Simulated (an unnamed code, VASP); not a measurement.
Two plane-wave programs on SiMo3

```xyz
8
Lattice="4.8181 0.0000 0.0000 0.0000 4.8181 0.0000 0.0000 0.0000 4.8181" Properties=species:S:1:pos:R:3 pbc="T T T"
Si    0.0000    0.0000    0.0000
Si    2.4091    2.4091    2.4091
Mo    1.2045    0.0000    2.4091
Mo    2.4091    3.6136    0.0000
Mo    3.6136    0.0000    2.4091
Mo    2.4091    1.2045    0.0000
Mo    0.0000    2.4091    3.6136
Mo    0.0000    2.4091    1.2045
```

Alike in both runs: functional r2SCAN; k mesh 7 × 7 × 7; occupations fermi-dirac, width 0.1 eV; no spin polarisation.

The unnamed code relaxed the structure, and its values are those at the end. VASP's run is a single point on that final structure, the one shown.

|  | VASP | unnamed code |
| --- | --- | --- |
| version | VASP 6.6.1 | unnamed code |
| potentials or method | VASP PAW PBE potentials, release 64 (Si, Mo_sv) | PAW plane waves |
| plane-wave cutoff (eV) | 520 | 500 |
| valence electrons in the cell | 92 | 92 |

|  | VASP | unnamed code | unnamed code less VASP |
| --- | --- | --- | --- |
| pressure (GPa) | 12.9 | 11.8 | -1.10 |

VASP's potentials were made for PBE, not for r2SCAN. The functional is the same, so the differences come from potentials, cutoffs and numerics. The unnamed code's warnings: stress scf threshold loose.

Time and hardware:

- unnamed code: 22 s of wall time on 2 threads of an Arm Neoverse V2, started by `dft run input.yaml --threads 2 --pin off --max-ram 5632MiB --backend cpu --events-out ev --progress --plain --runs-dir out`.

Each run was timed once on a shared host, so it is rough. The unnamed code's time covers its whole relaxation. The unnamed code was a development build. These times show the scale of the cost.
